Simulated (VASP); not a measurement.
# SiO2 (P2_13) in VASP: relaxation of the atoms with PBE

Aim: the relaxation of the atoms of SiO2 with PBE.

Program: VASP 6.6.1. These are calculated values, not measurements. Logs are shortened: lines on timing, memory, paths and dates and some standing lists are left out, and cuts for length are marked.

### 1 The cell of the first run

It takes space group P2_13 (No. 198, cubic). The conventional cell has a = 7.160 Å, b = 7.160 Å, c = 7.160 Å, α = 90.00°, β = 90.00°, γ = 90.00°. Si (site symmetry 3) has 4 O at 1.60 to 1.61 Å within 2.1 Å. Within 2.2 Å of Si (site symmetry 3) lie 4 O at 1.65 to 1.67 Å. Within 2.1 Å of O (site symmetry 3) lie 2 Si at 1.61 to 1.65 Å. O (site symmetry 1) has 2 Si at 1.60 to 1.67 Å within 2.1 Å.

### 2 Relaxation of the atoms, PBE

Input file INCAR:

```
PREC     = Accurate       # precision mode
ENCUT    = 520            # plane-wave cutoff, eV
EDIFF    = 1E-6           # SCF threshold, eV
ISMEAR   = -1             # smearing method
SIGMA    = 0.02           # smearing width, eV
LREAL    = Auto         
LASPH    = T              # aspherical terms in the spheres
NELM     = 60             # most SCF steps
ALGO     = Normal         # electronic algorithm
ISIF     = 2              # what is computed and relaxed
LWAVE    = F              # write WAVECAR
LCHARG   = F              # write CHGCAR
GGA      = PE             # functional
IBRION   = 2              # ionic algorithm
NSW      = 80             # ionic steps
EDIFFG   = -0.02          # ionic threshold
KPAR     = 4
```

Input file KPOINTS:

```
regular mesh
0
Gamma
  4 4 4
```

Input file POSCAR:

```
SiO2
1.0
    7.1600000000      0.0000000000      0.0000000000
    0.0000000000      7.1600000000      0.0000000000
    0.0000000000      0.0000000000      7.1600000000
Si O
8 16
Direct
    0.2550000000      0.2550000000      0.2550000000
    0.2450000000      0.7450000000      0.7550000000
    0.7550000000      0.2450000000      0.7450000000
    0.7450000000      0.7550000000      0.2450000000
    0.9920000000      0.9920000000      0.9920000000
    0.5080000000      0.0080000000      0.4920000000
    0.4920000000      0.5080000000      0.0080000000
    0.0080000000      0.4920000000      0.5080000000
    0.1250000000      0.1250000000      0.1250000000
    0.3750000000      0.8750000000      0.6250000000
    0.6250000000      0.3750000000      0.8750000000
    0.8750000000      0.6250000000      0.3750000000
    0.6600000000      0.6600000000      0.0620000000
    0.8400000000      0.3400000000      0.5620000000
    0.1600000000      0.8400000000      0.9380000000
    0.3400000000      0.1600000000      0.4380000000
    0.0620000000      0.6600000000      0.6600000000
    0.5620000000      0.8400000000      0.3400000000
    0.9380000000      0.1600000000      0.8400000000
    0.4380000000      0.3400000000      0.1600000000
    0.6600000000      0.0620000000      0.6600000000
    0.3400000000      0.5620000000      0.8400000000
    0.8400000000      0.9380000000      0.1600000000
    0.1600000000      0.4380000000      0.3400000000
```

Potentials or basis: VASP PAW PBE potentials, release 64 (Si, O).

Command:

```sh
> cat potpaw_PBE.64/Si/POTCAR potpaw_PBE.64/O/POTCAR > POTCAR
> mpirun -np 4 vasp_std > vasp.out
```

OUTCAR:

```text
PREC = Accurate
   ENCUT = 520
   EDIFF = 1E-6
   ISMEAR = -1
   LREAL = Auto
   LASPH = T
   NELM = 60
   ISIF = 2
   GGA = PE
   IBRION = 2
   NSW = 80
   EDIFFG = -0.02

 ion  position               nearest neighbor table
   1  0.255  0.255  0.255-  16 1.60  20 1.60  24 1.60   9 1.61   7 3.05   8 3.05   6 3.05
   2  0.245  0.745  0.755-  15 1.60  17 1.60  22 1.60  10 1.61   7 3.05   8 3.05   5 3.05
   3  0.755  0.245  0.745-  14 1.60  19 1.60  21 1.60  11 1.61   6 3.05   8 3.05   5 3.05
   4  0.745  0.755  0.245-  13 1.60  18 1.60  23 1.60  12 1.61   6 3.05   7 3.05   5 3.05
   5  0.992  0.992  0.992-   9 1.65  15 1.67  19 1.67  23 1.67   3 3.05   4 3.05   2 3.05
   6  0.508  0.008  0.492-  10 1.65  16 1.67  18 1.67  21 1.67   3 3.05   4 3.05   1 3.05
   7  0.492  0.508  0.008-  11 1.65  13 1.67  20 1.67  22 1.67   2 3.05   4 3.05   1 3.05
   8  0.008  0.492  0.508-  12 1.65  14 1.67  17 1.67  24 1.67   2 3.05   3 3.05   1 3.05
   9  0.125  0.125  0.125-   1 1.61   5 1.65
  10  0.375  0.875  0.625-   2 1.61   6 1.65
  11  0.625  0.375  0.875-   3 1.61   7 1.65
  12  0.875  0.625  0.375-   4 1.61   8 1.65
  13  0.660  0.660  0.062-   4 1.60   7 1.67
  14  0.840  0.340  0.562-   3 1.60   8 1.67
[... 8 lines left out ...]
  23  0.840  0.938  0.160-   4 1.60   5 1.67
  24  0.160  0.438  0.340-   1 1.60   8 1.67

  LATTYP: Found a simple cubic cell.
 ALAT       =     7.1600000000

  Lattice vectors:

 A1 = (   7.1600000000,   0.0000000000,   0.0000000000)
 A2 = (   0.0000000000,   7.1600000000,   0.0000000000)
 A3 = (   0.0000000000,   0.0000000000,   7.1600000000)

Analysis of symmetry for initial positions (statically):
=====================================================================
 Subroutine PRICEL returns:
 Original cell was already a primitive cell.

 Routine SETGRP: Setting up the symmetry group for a
 simple cubic supercell.

 Subroutine GETGRP returns: Found 12 space group operations
 (whereof  3 operations were pure point group operations)
 out of a pool of 48 trial point group operations.

The static configuration has the point symmetry C_3 .
 The point group associated with its full space group is T   .

Analysis of symmetry for dynamics (positions and initial velocities):
=====================================================================
 Subroutine PRICEL returns:
 Original cell was already a primitive cell.

 Routine SETGRP: Setting up the symmetry group for a
 simple cubic supercell.

 Subroutine GETGRP returns: Found 12 space group operations
 (whereof  3 operations were pure point group operations)
 out of a pool of 48 trial point group operations.

The dynamic configuration has the point symmetry C_3 .
 The point group associated with its full space group is T   .

 Subroutine INISYM returns: Found 12 space group operations
 (whereof  3 operations are pure point group operations),
 and found     1 'primitive' translations

----------------------------------------------------------------------------------------

                                     Primitive cell

  volume of cell :     367.0617

  direct lattice vectors                    reciprocal lattice vectors
     7.160000000  0.000000000  0.000000000     0.139664804  0.000000000  0.000000000
     0.000000000  7.160000000  0.000000000     0.000000000  0.139664804  0.000000000
     0.000000000  0.000000000  7.160000000     0.000000000  0.000000000  0.139664804

  length of vectors
     7.160000000  7.160000000  7.160000000     0.139664804  0.139664804  0.139664804

  position of ions in fractional coordinates (direct lattice)
     0.255000000  0.255000000  0.255000000
     0.245000000  0.745000000  0.755000000
     0.755000000  0.245000000  0.745000000
     0.745000000  0.755000000  0.245000000
     0.992000000  0.992000000  0.992000000
     0.508000000  0.008000000  0.492000000
[... 16 lines left out ...]
     0.840000000  0.938000000  0.160000000
     0.160000000  0.438000000  0.340000000

  ion indices of the primitive-cell ions
   primitive index   ion index
                 1           1
                 2           2
                 3           3
                 4           4
                 5           5
                 6           6
[... 38 lines left out ...]
     0.000000000  0.000000000  0.000000000

 Subroutine IBZKPT returns following result:
 ===========================================

 Found     11 irreducible k-points:

 Following reciprocal coordinates:
            Coordinates               Weight
  0.000000  0.000000  0.000000      1.000000
  0.250000  0.000000  0.000000      6.000000
  0.500000  0.000000  0.000000      3.000000
  0.250000  0.250000  0.000000     12.000000
  0.500000  0.250000  0.000000      6.000000
 -0.250000  0.500000  0.000000      6.000000
  0.500000  0.500000  0.000000      3.000000
  0.250000  0.250000  0.250000      8.000000
  0.500000  0.250000  0.250000     12.000000
  0.500000  0.500000  0.250000      6.000000
  0.500000  0.500000  0.500000      1.000000
   k-points           NKPTS =     11   k-points in BZ     NKDIM =     11   number of bands    NBANDS=     77
   number of dos      NEDOS =    301   number of ions     NIONS =     24
   total plane-waves  NPLWV = 157464
   dimension x,y,z NGX =    54 NGY =   54 NGZ =   54
   dimension x,y,z NGXF=   108 NGYF=  108 NGZF=  108
   ions per type =               8  16
   NGX,Y,Z   is equivalent  to a cutoff of  12.54, 12.54, 12.54 a.u.
   NGXF,Y,Z  is equivalent  to a cutoff of  25.08, 25.08, 25.08 a.u.
 SYSTEM =  unknown system
   PREC   = accura    normal or accurate (medium, high low for compatibility)
   ISTART =      0    job   : 0-new  1-cont  2-samecut
   ICHARG =      2    charge: 1-file 2-atom 10-const
   ISPIN  =      1    spin polarized calculation?
   LNONCOLLINEAR =      F non collinear calculations
   LSORBIT =      F    spin-orbit coupling
   LASPH  =      T    aspherical Exc in radial PAW
   ENCUT  =  520.0 eV  38.22 Ry    6.18 a.u.  13.31 13.31 13.31*2*pi/ulx,y,z
   NELM   =     60;   NELMIN=  2; NELMDL= -5     # of ELM steps
   EDIFF  = 0.1E-05   stopping-criterion for ELM
   LREAL  =      T    real-space projection
   EDIFFG = -.2E-01   stopping-criterion for IOM
   NSW    =     80    number of steps for IOM
   IBRION =      2    ionic relax: 0-MD 1-quasi-New 2-CG
   NFREE  =      1    steps in history (QN), initial steepest desc. (CG)
   ISIF   =      2    stress and relaxation
   ISYM   =      2    0-nonsym 1-usesym 2-fastsym
   POTIM  = 0.5000    time-step for ionic-motion
   TEBEG  =    0.0;   TEEND  =   0.0 temperature during run
   PSTRESS=    0.0 pullay stress
   NELECT =     128.0000    total number of electrons
   NUPDOWN=      -1.0000    fix difference up-down
   EMIN   =  10.00;   EMAX   =-10.00  energy-range for DOS
   EFERMI =   0.00;   METHOD = LEGACY
   ISMEAR =    -1;   SIGMA  =   0.02  broadening in eV -4-tet -1-fermi 0-gaus
   EFERMI_NEDOS =   21; number of points for ismear=-14 and -15
   IALGO  =     38    algorithm
   IMIX   =      4    mixing-type and parameters
     AMIX     =   0.40;   BMIX     =  1.00
     AMIX_MAG =   1.60;   BMIX_MAG =  1.00
  volume/ion in A,a.u.               =      15.29       103.21
  Fermi-wavevector in a.u.,A,eV,Ry     =   1.152299  2.177529 18.065716  1.327793
  Thomas-Fermi vector in A             =   2.288951
   LORBIT       =      0    0 simple, 1 ext, 2 COOP (PROOUT), +10 PAW based schemes
   GGA     = PE    functional components
   LHFCALC =     F    Hartree Fock is set to
   AEXX    =    0.0000 exact exchange contribution
   IVDW    =     0    specifies the selected vdW correction
   LEPSILON=     F    determine dielectric tensor
   LRPA    =     F    only Hartree local field effects (RPA)
 conjugate gradient relaxation of ions
 non-spin polarized calculation
  energy-cutoff  :      520.00
  volume of cell :      367.06
 maximum number of plane-waves:      9952
 NGX is ok and might be reduce to    54

--------------------------------------- Ionic step        1  -------------------------------------------

 number of electron     128.0000065 magnetization

 Free energy of the ion-electron system (eV)
  ---------------------------------------------------
  ext. energy  EPLUGINS =         0.00000000
  ---------------------------------------------------
  free energy    TOTEN  =      -184.32337392 eV

  energy without entropy =     -184.32337392  energy(sigma->0) =     -184.32337392

------------------------ aborting loop because EDIFF is reached ----------------------------------------

  FORCE on cell =-STRESS in cart. coord.  units (eV):
  Direction    XX          YY          ZZ          XY          YZ          ZX
  --------------------------------------------------------------------------------------
  -------------------------------------------------------------------------------------
  Total        7.4850750      7.4850750      7.4850750      0.0000000     -0.0000000      0.0000000
  in kB       32.6713946     32.6713946     32.6713946      0.0000000     -0.0000000      0.0000000
  external PRESSURE =      32.6713946 kB  Pullay stress =       0.0000000 kB
[... 155 lines left out ...]
  FREE ENERGIE OF THE ION-ELECTRON SYSTEM (eV)
  ---------------------------------------------------
  free  energy   TOTEN  =      -186.2441621932 eV

  energy  without entropy=     -186.2441621932  energy(sigma->0) =     -186.24416219

[... ionic steps 4 to 24 ...]

--------------------------------------- Ionic step       25  -------------------------------------------

 number of electron     128.0000022 magnetization

------------------------ aborting loop because EDIFF is reached ----------------------------------------
[... 111 lines left out ...]
--------------------------------------- Ionic step       27  -------------------------------------------

 number of electron     128.0000017 magnetization

 Free energy of the ion-electron system (eV)
  ---------------------------------------------------
  ext. energy  EPLUGINS =         0.00000000
  ---------------------------------------------------
  free energy    TOTEN  =      -189.83132738 eV

  energy without entropy =     -189.83132738  energy(sigma->0) =     -189.83132738

 E-fermi :   0.1192     XC(G=0):  -8.0881

 val. band max:       -0.4375677219   @ k =   0.5000   0.5000   0.5000
 cond. band min:       5.2300427588   @ k =   0.0000   0.0000   0.0000
 fundamental gap:      5.6676104807
 Fermi energy:         0.1192174229

 k-point     1 :       0.0000    0.0000    0.0000
  band No.  band energies     occupation
      1     -19.6214      2.00000
      2     -18.7497      2.00000
      3     -18.7497      2.00000
      4     -18.7497      2.00000
      5     -18.7322      2.00000
      6     -18.7322      2.00000
[... 858 lines left out ...]
     75       8.8412      0.00000
     76       8.8412      0.00000
 [bands above 76 left out]

------------------------ aborting loop because EDIFF is reached ----------------------------------------

  FORCE on cell =-STRESS in cart. coord.  units (eV):
  Direction    XX          YY          ZZ          XY          YZ          ZX
  --------------------------------------------------------------------------------------
  -------------------------------------------------------------------------------------
  Total        0.9147181      0.9147181      0.9147181     -0.0000000     -0.0000000     -0.0000000
  in kB        3.9926276      3.9926276      3.9926276     -0.0000000     -0.0000000     -0.0000000
  external PRESSURE =       3.9926276 kB  Pullay stress =       0.0000000 kB
[... 39 lines left out ...]
  FREE ENERGIE OF THE ION-ELECTRON SYSTEM (eV)
  ---------------------------------------------------
  free  energy   TOTEN  =      -189.8313273779 eV

  energy  without entropy=     -189.8313273779  energy(sigma->0) =     -189.83132738

 reached required accuracy - stopping structural energy minimisation
```

Run time: 24 min. Hardware: 4 MPI ranks of Intel Xeon Platinum 8488C (Sapphire Rapids), shared host; peak memory 0.54 GiB.

What came out:

```
Free energy                  : -189.8313 eV
Energy gained by relaxing    : 229.5 meV/atom
Ionic steps                  : 27
Pressure after relaxing      : 0.4 GPa
Largest force after relaxing : 0.017 eV/Å
Band gap on the k mesh       : 5.67 eV
```

Forces on the atoms (eV/Å):
```
Si   0.001  0.001  0.001
Si  -0.001 -0.001  0.001
Si   0.001 -0.001 -0.001
Si  -0.001  0.001 -0.001
Si   0.008  0.008  0.008
Si  -0.008 -0.008  0.008
Si   0.008 -0.008 -0.008
Si  -0.008  0.008 -0.008
O   -0.004 -0.004 -0.004
O    0.004  0.004 -0.004
O   -0.004  0.004  0.004
O    0.004 -0.004  0.004
O    0.002 -0.017  0.005
O   -0.002  0.017  0.005
O    0.002  0.017 -0.005
O   -0.002 -0.017 -0.005
O    0.005  0.002 -0.017
O    0.005 -0.002  0.017
O   -0.005  0.002  0.017
O   -0.005 -0.002 -0.017
O   -0.017  0.005  0.002
O    0.017  0.005 -0.002
O    0.017 -0.005  0.002
O   -0.017 -0.005 -0.002
```

The path:
```tsv
step	energy change (eV)	largest force (eV/Å)	pressure (GPa)
1	0.0000	3.5049	3.27
2	2.0617	13.2231	12.60
3	-1.9208	3.9517	4.72
4	-4.1238	4.0089	8.94
5	-4.1589	4.5531	9.56
6	-4.3892	3.4122	10.76
7	-4.8179	0.4962	9.88
8	-4.8798	0.4320	9.50
9	-4.9743	0.9656	8.37
10	-4.9979	0.9353	8.22
11	-5.0650	0.8404	7.76
12	-5.1833	0.6537	6.80
13	-5.3475	0.4080	4.92
14	-5.3613	1.2083	1.03
15	-5.4092	0.6864	2.89
16	-5.4645	0.4260	1.56
17	-5.4722	0.3715	0.79
18	-5.4853	0.1916	0.65
19	-5.4880	0.2070	0.54
20	-5.4960	0.1468	0.41
21	-5.5055	0.0860	0.05
22	-5.5060	0.0378	0.07
23	-5.5061	0.0452	0.07
24	-5.5066	0.0341	0.13
25	-5.5072	0.0780	0.25
26	-5.5075	0.0562	0.29
27	-5.5080	0.0173	0.40
```

Final structure:
```cif
data_structure
_symmetry_space_group_name_H-M 'P 1'
_symmetry_Int_Tables_number 1
_cell_length_a 7.1600
_cell_length_b 7.1600
_cell_length_c 7.1600
_cell_angle_alpha 90.000
_cell_angle_beta 90.000
_cell_angle_gamma 90.000
_cell_volume 367.06
loop_
_atom_site_label
_atom_site_type_symbol
_atom_site_fract_x
_atom_site_fract_y
_atom_site_fract_z
_atom_site_occupancy
Si1 Si 0.28130 0.28130 0.28130 1
Si2 Si 0.21870 0.71870 0.78130 1
Si3 Si 0.78130 0.21870 0.71870 1
Si4 Si 0.71870 0.78130 0.21870 1
Si5 Si 0.02081 0.02081 0.02081 1
Si6 Si 0.47919 0.97919 0.52081 1
Si7 Si 0.52081 0.47919 0.97919 1
Si8 Si 0.97919 0.52081 0.47919 1
O1 O 0.15094 0.15094 0.15094 1
O2 O 0.34906 0.84906 0.65094 1
O3 O 0.65094 0.34906 0.84906 1
O4 O 0.84906 0.65094 0.34906 1
O5 O 0.63944 0.66236 0.04234 1
O6 O 0.86056 0.33764 0.54234 1
O7 O 0.13944 0.83764 0.95766 1
O8 O 0.36056 0.16236 0.45766 1
O9 O 0.04234 0.63944 0.66236 1
O10 O 0.54234 0.86056 0.33764 1
O11 O 0.95766 0.13944 0.83764 1
O12 O 0.45766 0.36056 0.16236 1
O13 O 0.66236 0.04234 0.63944 1
O14 O 0.33764 0.54234 0.86056 1
O15 O 0.83764 0.95766 0.13944 1
O16 O 0.16236 0.45766 0.36056 1
```

Levels at points of the mesh, in eV from the valence-band top:
```
           k point  band 60  band 61  band 62  band 63  band 64  band 65  band 66  band 67  band 68  band 69
(0.00, 0.00, 0.00)    -0.37    -0.37     0.00     0.00     0.00     5.67     8.72     8.72     8.72     8.76
(0.50, 0.00, 0.00)    -0.38    -0.24    -0.24    -0.22    -0.22     6.83     6.83     8.88     8.88     9.24
(0.50, 0.50, 0.00)    -0.50    -0.22    -0.22    -0.12    -0.12     7.65     7.65     7.67     7.67     9.13
(0.50, 0.50, 0.50)    -0.69     0.00     0.00     0.00     0.00     7.87     7.87     7.87     7.87     8.71
```
